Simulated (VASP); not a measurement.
Here is a VASP 6.6.1 calculation.

File INCAR:

```
SYSTEM = Rb
ALGO     = Normal         ! electronic algorithm
EDIFF    = 1E-6           ! SCF threshold, eV
ENCUT    = 400            ! plane-wave cutoff, eV
GGA      = PE             ! functional
GGA_COMPAT= .FALSE.      
ISIF     = 2              ! what is computed and relaxed
ISMEAR   = 0              ! smearing method
LASPH    = .TRUE.         ! aspherical terms in the spheres
LCHARG   = .FALSE.        ! write CHGCAR
LREAL    = .FALSE.        ! projectors in reciprocal space
LWAVE    = .FALSE.        ! write WAVECAR
NBANDS   = 16             ! bands
NELM     = 120            ! most SCF steps
PREC     = Accurate       ! precision mode
SIGMA    = 0.1            ! smearing width, eV
```

Contents of KPOINTS:

```
k-points
0
G
  6 6 6
  0 0 0
```

The input POSCAR:

```
Rb
1.0
    2.9310772300      4.9685429900      0.0000000000
    2.9310772300     -4.9685429900      0.0000000000
   -2.9310772300      0.0000000000     -6.8792383900
Rb
2
Direct
    0.3378647900      0.3378647900      0.6757295800
    0.6621352100      0.6621352100      0.3242704200
```

Potentials or basis: VASP PAW PBE potentials, release 64 (Rb_sv).

The run is started by

```sh
$ cat potpaw_PBE.64/Rb_sv/POTCAR > POTCAR
$ mpirun -np 1 vasp_std > vasp.out
```

Predict the pressure.

0.4 GPa.

What does it give for the largest force?

0.441 eV/Å.

What does it give for the band gap on the k mesh?

Zero (bands 9 and 10 overlap by 1.01 eV).

Forces on the atoms (eV/Å):
```
Rb   0.000  0.000 -0.441
Rb   0.000  0.000  0.441
```

Timing: the PBE single point behind this (2 atoms in its input) took 65 s on one MPI rank of Intel Xeon Platinum 8488C (Sapphire Rapids). The host was shared with other jobs.
